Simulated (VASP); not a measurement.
Input of a VASP 6.6.1 run:

The input INCAR:

```
PREC = Accurate
ENCUT = 500
EDIFF = 1E-6
ISMEAR = 0
SIGMA = 0.05
LREAL = False
LASPH = True
NELM = 120
ALGO = Normal
ISIF = 2
LWAVE = False
LCHARG = True
GGA = PE
LELF = True
LVHAR = True
NBANDS = 26
GGA_COMPAT = False
```

The input KPOINTS:

```
Automatic mesh
0
Gamma
  10 10 8
```

File POSCAR:

```
NbP
1.0
    3.2831257922      0.0000000000      0.0000000000
   -1.6415628961      2.8719902423      0.0000000000
    0.0000000000      0.0000000000      6.7163979592
Nb P
2 2
Direct
    0.0000000000      0.0000000000      0.0000000000
    0.0000000000      0.0000000000      0.5000000000
    0.3333333333      0.6666666667      0.2500000000
    0.6666666667      0.3333333333      0.7500000000
```

Potentials or basis: VASP PAW PBE potentials, release 64 (Nb_sv, P).

Launch:

```sh
$ cat potpaw_PBE.64/Nb_sv/POTCAR potpaw_PBE.64/P/POTCAR > POTCAR
$ mpirun -np 1 vasp_std > vasp.out
```

Estimate the band gap on the k mesh.

zero (bands 18 and 19 overlap by 0.48 eV).

Predict the largest force.

0.063 eV/Å.

Predict the pressure.

1.3 GPa.

Stress tensor (GPa, compression positive):
```
1.94 0.00 0.00
0.00 0.89 0.00
0.00 0.00 1.20
```

The PBE single point behind this (4 atoms in its input) took 5.3 min of wall time on one MPI rank of Intel Xeon 8259CL. The host was shared with other jobs, which can slow a run.
